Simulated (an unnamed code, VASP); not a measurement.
**B3C2 in VASP and in the unnamed code**

```
B C
1.0
     2.87279    1.65861    3.91459
    -2.87279    1.65861    3.91459
     0.00000   -3.31721    3.91459
B C
9 6
Direct
  0.01281 0.32111 0.01281
  0.32111 0.01281 0.01281
  0.01281 0.01281 0.32111
  0.67576 0.20004 0.20004
  0.20004 0.20004 0.67576
  0.79686 0.27208 0.79686
  0.27208 0.79686 0.79686
  0.79686 0.79686 0.27208
  0.20004 0.67576 0.20004
  0.04617 0.59789 0.04617
  0.59789 0.04617 0.04617
  0.04617 0.04617 0.59789
  0.50738 0.50738 0.50738
  0.39540 0.39540 0.39540
  0.61863 0.61863 0.61863
```

Alike in both runs: task relaxation of cell and atoms; functional PBE; k mesh 6 × 6 × 6; occupations gaussian, width 0.1 eV; no spin polarisation.

|  | VASP | unnamed code |
| --- | --- | --- |
| version | VASP 6.6.1 | unnamed code |
| potentials or method | VASP PAW PBE potentials, release 64 (B, C) | scalar-relativistic, plane waves, PAW |
| plane-wave cutoff (eV) | 600 | 420 |
| valence electrons in the cell | 51 | 51 |

|  | VASP | unnamed code | unnamed code less VASP |
| --- | --- | --- | --- |
| gap on the k mesh at the Fermi level, each at its own relaxed structure (eV) | none | none | - |
| relaxed volume (Å³/atom) | 7.45 | 7.45 | +0.004 |
| relaxed length of the cell vector where the two differ most in proportion (Å) | 5.128 | 5.129 | +0.0006 |

A gap of «none» marks a metal or a gap that the smearing closes.

How long it took:

- unnamed code: 173 s of wall time on 1 thread of an Intel Xeon at 2.5 GHz (Skylake/Cascade Lake), started by `dft run input.yaml --threads 1 --pin off --max-ram 2560MiB --backend cpu --events-out ev --progress --plain --runs-dir out`.

Each run was timed once on a shared host, so it is rough. The unnamed code's time covers its whole relaxation, of 7 steps. The unnamed code was a development build. These times show the scale of the cost.
